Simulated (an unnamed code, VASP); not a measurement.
# Ba2TaC2 in VASP and in the unnamed code

```
Ba Ta C
1.0
     3.62812    0.00000    0.00000
    -1.81406    3.14205    0.00000
     0.00000    0.00000   10.17149
Ba Ta C
2 1 2
Direct
  0.66667 0.33333 0.27391
  0.66667 0.33333 0.72609
  0.00000 0.00000 0.00000
  0.33333 0.66667 0.07945
  0.33333 0.66667 0.92055
```

Alike in both runs: functional PBE; k mesh 6 × 6 × 4; occupations gaussian, width 0.1 eV; no spin polarisation.

The unnamed code relaxed the structure, and its values are those at the end. VASP's run is a single point on that final structure, the one shown.

|  | VASP | unnamed code |
| --- | --- | --- |
| version | VASP 6.6.1 | unnamed code |
| potentials or method | VASP PAW PBE potentials, release 64 (Ba_sv, Ta_sv_GW, C) | scalar-relativistic, plane waves, PAW |
| plane-wave cutoff (eV) | 700 | 420 |
| valence electrons in the cell | 41 | 41 |

|  | VASP | unnamed code | unnamed code less VASP |
| --- | --- | --- | --- |
| gap on the k mesh at the Fermi level (eV) | none | none | - |
| pressure (GPa) | 0.9 | 0.1 | -0.88 |
| rms of the force components (eV/Å) | 0.066 | 0.002 | -0.0634 |

A gap of «none» marks a metal or a gap that the smearing closes. The functional is the same, so the differences come from potentials, cutoffs and numerics.

Spin-orbit coupling is off throughout.

How long it took:

- unnamed code: 5.1 min of wall time on 1 thread of an Arm Neoverse N1, started by `dft run input.yaml --threads 1 --pin off --max-ram 2560MiB --backend cpu --events-out ev --progress --plain --runs-dir out`.

Each time is that of a single run on a host shared with other jobs, which can slow it. The unnamed code's time covers its whole relaxation, of 20 steps. The unnamed code was a development build. These times show the scale of the cost.
